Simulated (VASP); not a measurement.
# LiSe in VASP: single point with PBE+D3(BJ)

Aim: the single point of LiSe with PBE+D3(BJ).

All numbers are computed with VASP 6.6.1; they aren't measurements. Logs are shortened: lines on timing, memory, paths and dates and some standing lists are left out, and cuts for length are marked.

### 1 The cell of the first run

The cell holds a slab with vacuum, 4 atoms: a = 3.479 Å, b = 3.313 Å, c = 31.265 Å, α = 90.00°, β = 90.00°, γ = 90.00°.

### 2 Single point, PBE+D3(BJ) (strain along x +0.050, then relaxed in part)

INCAR

```
SYSTEM = LiSe
  ALGO = Normal
  DIPOL = 0.5 0.5 0.480
  EDIFF = 1E-6
  ENCUT = 520
  GGA = PE
  IDIPOL = 3
  ISIF = 2
  ISMEAR = 0
  IVDW = 12
  LASPH = .TRUE.
  LCHARG = .FALSE.
  LDIPOL = .TRUE.
  LREAL = .FALSE.
  LWAVE = .FALSE.
  NBANDS = 17
  NELM = 100
  PREC = Accurate
  SIGMA = 0.1
```

KPOINTS

```
k-points
0
G
  12 12 1
  0 0 0
```

POSCAR

```
LiSe
1.0
    3.4791539241      0.0000000000      0.0000000000
    0.0000000000      3.3134799277      0.0000000000
    0.0000000000      0.0000000000     31.2651311560
Li Se
2 2
Direct
    0.0000000000      0.0000000000      0.4773216153
    0.5000000000      0.5000000000      0.4822137805
    0.0000000000      0.5000000000      0.5388250935
    0.5000000000      0.0000000000      0.4207103023
```

Potentials or basis: VASP PAW PBE potentials, release 64 (Li_sv, Se).

Run with:

```
cat potpaw_PBE.64/Li_sv/POTCAR potpaw_PBE.64/Se/POTCAR > POTCAR
mpirun -np 1 vasp_std > vasp.out
```

OUTCAR:

```text
SYSTEM = LiSe
   EDIFF = 1E-6
   ENCUT = 520
   GGA = PE
   ISIF = 2
   ISMEAR = 0
   IVDW = 12
   LASPH = .TRUE.
   LREAL = .FALSE.
   NELM = 100
   PREC = Accurate
 IVDW          = 12

 ion  position               nearest neighbor table
   1  0.000  0.000  0.477-   2 2.41   2 2.41   2 2.41   2 2.41   4 2.48   4 2.48   3 2.54   3 2.54

   2  0.500  0.500  0.482-   1 2.41   1 2.41   1 2.41   1 2.41   3 2.48   3 2.48   4 2.54   4 2.54

   3  0.000  0.500  0.539-   2 2.48   2 2.48   1 2.54   1 2.54
   4  0.500  0.000  0.421-   1 2.48   1 2.48   2 2.54   2 2.54

  LATTYP: Found a simple orthorhombic cell.
 ALAT       =     3.3134799277
 B/A-ratio  =     1.0500000000
 C/A-ratio  =     9.4357388118

  Lattice vectors:

 A1 = (   0.0000000000,  -3.3134799277,   0.0000000000)
 A2 = (   3.4791539241,   0.0000000000,   0.0000000000)
 A3 = (   0.0000000000,   0.0000000000,  31.2651311560)

Analysis of symmetry for initial positions (statically):
=====================================================================
 Subroutine PRICEL returns:
 Original cell was already a primitive cell.

 Routine SETGRP: Setting up the symmetry group for a
 simple orthorhombic supercell.

 Subroutine GETGRP returns: Found  8 space group operations
 (whereof  4 operations were pure point group operations)
 out of a pool of  8 trial point group operations.

The static configuration has the point symmetry C_2v.
 The point group associated with its full space group is D_2h.

Analysis of symmetry for dynamics (positions and initial velocities):
=====================================================================
 Subroutine PRICEL returns:
 Original cell was already a primitive cell.

 Routine SETGRP: Setting up the symmetry group for a
 simple orthorhombic supercell.

 Subroutine GETGRP returns: Found  8 space group operations
 (whereof  4 operations were pure point group operations)
 out of a pool of  8 trial point group operations.

The dynamic configuration has the point symmetry C_2v.
 The point group associated with its full space group is D_2h.

 Subroutine INISYM returns: Found  8 space group operations
 (whereof  4 operations are pure point group operations),
 and found     1 'primitive' translations

----------------------------------------------------------------------------------------

                                     Primitive cell

  volume of cell :     360.4278

  direct lattice vectors                    reciprocal lattice vectors
     3.479153924  0.000000000  0.000000000     0.287426202  0.000000000  0.000000000
     0.000000000  3.313479928  0.000000000     0.000000000  0.301797513  0.000000000
     0.000000000  0.000000000 31.265131156     0.000000000  0.000000000  0.031984513

  length of vectors
     3.479153924  3.313479928 31.265131156     0.287426202  0.301797513  0.031984513

  position of ions in fractional coordinates (direct lattice)
     0.000000000  0.000000000  0.477321615
     0.500000000  0.500000000  0.482213780
     0.000000000  0.500000000  0.538825094
     0.500000000  0.000000000  0.420710302

  ion indices of the primitive-cell ions
   primitive index   ion index
                 1           1
                 2           2
                 3           3
                 4           4

----------------------------------------------------------------------------------------

 KPOINTS: k-points

Automatic generation of k-mesh.
 Grid dimensions read from file:
 generate k-points for:   12   12    1

 Generating k-lattice:

  Cartesian coordinates                     Fractional coordinates (reciprocal lattice)
     0.023952184  0.000000000  0.000000000     0.083333333  0.000000000  0.000000000
     0.000000000  0.025149793  0.000000000     0.000000000  0.083333333  0.000000000
     0.000000000  0.000000000  0.031984513     0.000000000  0.000000000  1.000000000

  Length of vectors
     0.023952184  0.025149793  0.031984513

  Shift w.r.t. Gamma in fractional coordinates (k-lattice)
     0.000000000  0.000000000  0.000000000

 Subroutine IBZKPT returns following result:
 ===========================================

 Found     49 irreducible k-points:

 Following reciprocal coordinates:
            Coordinates               Weight
  0.000000  0.000000  0.000000      1.000000
  0.083333  0.000000  0.000000      2.000000
  0.166667  0.000000  0.000000      2.000000
  0.250000  0.000000  0.000000      2.000000
  0.333333  0.000000  0.000000      2.000000
  0.416667  0.000000  0.000000      2.000000
[... 16 lines left out ...]
  0.083333  0.250000  0.000000      4.000000
  0.166667  0.250000  0.000000      4.000000
 [... further k-points ...]
   k-points           NKPTS =     49   k-points in BZ     NKDIM =     49   number of bands    NBANDS=     17
   number of dos      NEDOS =    301   number of ions     NIONS =      4
   total plane-waves  NPLWV = 188160
   dimension x,y,z NGX =    28 NGY =   28 NGZ =  240
   dimension x,y,z NGXF=    56 NGYF=   56 NGZF=  480
   ions per type =               2   2
   NGX,Y,Z   is equivalent  to a cutoff of  13.38, 14.05, 12.76 a.u.
   NGXF,Y,Z  is equivalent  to a cutoff of  26.76, 28.10, 25.52 a.u.
 SYSTEM =  LiSe
   PREC   = accura    normal or accurate (medium, high low for compatibility)
   ISTART =      0    job   : 0-new  1-cont  2-samecut
   ICHARG =      2    charge: 1-file 2-atom 10-const
   ISPIN  =      1    spin polarized calculation?
   LNONCOLLINEAR =      F non collinear calculations
   LSORBIT =      F    spin-orbit coupling
   LASPH  =      T    aspherical Exc in radial PAW
   ENCUT  =  520.0 eV  38.22 Ry    6.18 a.u.   6.47  6.16 58.13*2*pi/ulx,y,z
   NELM   =    100;   NELMIN=  2; NELMDL= -5     # of ELM steps
   EDIFF  = 0.1E-05   stopping-criterion for ELM
   LREAL  =      F    real-space projection
   EDIFFG = 0.1E-04   stopping-criterion for IOM
   NSW    =      0    number of steps for IOM
   IBRION =     -1    ionic relax: 0-MD 1-quasi-New 2-CG
   NFREE  =      0    steps in history (QN), initial steepest desc. (CG)
   ISIF   =      2    stress and relaxation
   ISYM   =      2    0-nonsym 1-usesym 2-fastsym
   POTIM  = 0.5000    time-step for ionic-motion
   TEBEG  =    0.0;   TEEND  =   0.0 temperature during run
   PSTRESS=    0.0 pullay stress
   NELECT =      18.0000    total number of electrons
   NUPDOWN=      -1.0000    fix difference up-down
   EMIN   =  10.00;   EMAX   =-10.00  energy-range for DOS
   EFERMI =   0.00;   METHOD = LEGACY
   ISMEAR =     0;   SIGMA  =   0.10  broadening in eV -4-tet -1-fermi 0-gaus
   EFERMI_NEDOS =   21; number of points for ismear=-14 and -15
   IALGO  =     38    algorithm
   IMIX   =      4    mixing-type and parameters
     AMIX     =   0.40;   BMIX     =  1.00
     AMIX_MAG =   1.60;   BMIX_MAG =  1.00
  volume/ion in A,a.u.               =      90.11       608.07
  Fermi-wavevector in a.u.,A,eV,Ry     =   0.602874  1.139266  4.945127  0.363457
  Thomas-Fermi vector in A             =   1.655644
   LORBIT       =      0    0 simple, 1 ext, 2 COOP (PROOUT), +10 PAW based schemes
   GGA     = PE    functional components
   LHFCALC =     F    Hartree Fock is set to
   AEXX    =    0.0000 exact exchange contribution
   IVDW    =    12    specifies the selected vdW correction
   LEPSILON=     F    determine dielectric tensor
   LRPA    =     F    only Hartree local field effects (RPA)
 non-spin polarized calculation
 Gauss-broadening in eV      SIGMA  =   0.10
  energy-cutoff  :      520.00
  volume of cell :      360.43
 maximum number of plane-waves:      9769
 NGX is ok and might be reduce to    28
   NGX = 13   NGY = 13   NGZ =117

 dipolmoment           0.000000      0.000000     -0.000007 electrons x Angstroem

 number of electron      18.0000002 magnetization

 dipolmoment           0.000000      0.000000      0.000002 electrons x Angstroem

 Free energy of the ion-electron system (eV)
  ---------------------------------------------------
  ext. energy  EPLUGINS =         0.00000000
  ---------------------------------------------------
  free energy    TOTEN  =       -12.48178752 eV

  energy without entropy =      -12.47143456  energy(sigma->0) =      -12.47661104

 E-fermi :  -4.5005     XC(G=0):  -2.2252

 val. band max:       -4.5150843933   @ k =   0.0000   0.0833   0.0000
 cond. band min:      -4.4783182009   @ k =   0.3333   0.1667   0.0000
 fundamental gap:      0.0367661923
 Fermi energy:        -4.5005099851

 k-point     1 :       0.0000    0.0000    0.0000
  band No.  band energies     occupation
      1     -49.6919      2.00000
      2     -49.5449      2.00000
      3     -16.9403      2.00000
      4     -16.8411      2.00000
      5      -7.3026      2.00000
      6      -6.1951      2.00000
[... 9 lines left out ...]
     16       2.0525      0.00000
     17       2.7064      0.00000

 k-point     2 :       0.0833    0.0000    0.0000
  band No.  band energies     occupation
      1     -49.6893      2.00000
      2     -49.5473      2.00000
      3     -16.9052      2.00000
      4     -16.8072      2.00000
      5      -7.2687      2.00000
      6      -6.1789      2.00000
[... 9 lines left out ...]
     16       2.0850      0.00000
     17       2.5735      0.00000

 k-point     3 :       0.1667    0.0000    0.0000
  band No.  band energies     occupation
      1     -49.6817      2.00000
      2     -49.5544      2.00000
      3     -16.8059      2.00000
      4     -16.7122      2.00000
      5      -7.1748      2.00000
      6      -6.1818      2.00000
[... 392 lines left out ...]
 k-point    23 :       0.0833    0.2500    0.0000
  band No.  band energies     occupation
      1     -49.6672      2.00000
      2     -49.5668      2.00000
      3     -16.5227      2.00000
      4     -16.4357      2.00000
      5      -6.9666      2.00000
      6      -6.4634      2.00000
[... 9 lines left out ...]
     16       2.9277      0.00000
     17       3.2056      0.00000

 k-point    24 :       0.1667    0.2500    0.0000
  band No.  band energies     occupation
      1     -49.6617      2.00000
      2     -49.5716      2.00000
      3     -16.4268      2.00000
      4     -16.3439      2.00000
      5      -6.8708      2.00000
      6      -6.3896      2.00000
[... 9 lines left out ...]
     16       3.0920      0.00000
     17       3.2477      0.00000

 [... further k-points ...]

------------------------ aborting loop because EDIFF is reached ----------------------------------------

 vacuum level on the upper side and lower side of the slab       (xc-potential included)        -0.006        -0.006

 Edisp (eV)   -0.88036

 E8    (eV) :    -0.3867

  FORCE on cell =-STRESS in cart. coord.  units (eV):
  Direction    XX          YY          ZZ          XY          YZ          ZX
  --------------------------------------------------------------------------------------
  -------------------------------------------------------------------------------------
  Total       0.50170    -1.99922     0.03719     0.00000     0.00000     0.00000
  in kB       2.23015    -8.88696     0.16530     0.00000     0.00000     0.00000
  external pressure =       -2.16 kB  Pullay stress =        0.00 kB

 VOLUME and BASIS-vectors are now :
 -----------------------------------------------------------------------------
  energy-cutoff  :      520.00
  volume of cell :      360.43
      direct lattice vectors                 reciprocal lattice vectors
     3.479153924  0.000000000  0.000000000     0.287426202  0.000000000  0.000000000
     0.000000000  3.313479928  0.000000000     0.000000000  0.301797513  0.000000000
     0.000000000  0.000000000 31.265131156     0.000000000  0.000000000  0.031984513

 POSITION                                       TOTAL-FORCE (eV/Angst)
 -----------------------------------------------------------------------------------
      0.00000      0.00000     14.92352         0.000000      0.000000     -0.000348
      1.73958      1.65674     15.07648         0.000000      0.000000      0.000348
      0.00000      1.65674     16.84644         0.000000      0.000000      0.020168
      1.73958      0.00000     13.15356         0.000000      0.000000     -0.020168
 -----------------------------------------------------------------------------------
    total drift:                                0.000000      0.000000     -0.000014

  FREE ENERGIE OF THE ION-ELECTRON SYSTEM (eV)
  ---------------------------------------------------
  free  energy   TOTEN  =       -13.3621436440 eV

  energy  without entropy=      -13.3517906824  energy(sigma->0) =      -13.35696716

 vacuum level on the upper side and lower side of the slab         1.691         1.691
```

Run time: 6.4 min. Hardware: 1 thread of Intel Xeon Platinum 8488C (Sapphire Rapids), shared host; peak memory 0.6 GiB.

Results:

- Free energy: -13.3621 eV
- Largest force: 0.020 eV/Å
- Band gap on the k mesh: zero (band 9 reaches -3.06 eV, above the bottom of band 10 at -5.88 eV)
- Dispersion energy per atom: -0.220 eV

Forces in eV/Å, atoms in the order of the input:
```
Li   0.000  0.000  0.000
Li   0.000  0.000  0.000
Se   0.000  0.000  0.020
Se   0.000  0.000 -0.020
```

Caveat: the cell differs from its parent crystal (strain along x +0.050, then relaxed in part); the cutoff is under 1.25 times the usual one of these potentials, so pressure, stress and relaxed cells hold a basis-set (Pulay) error.
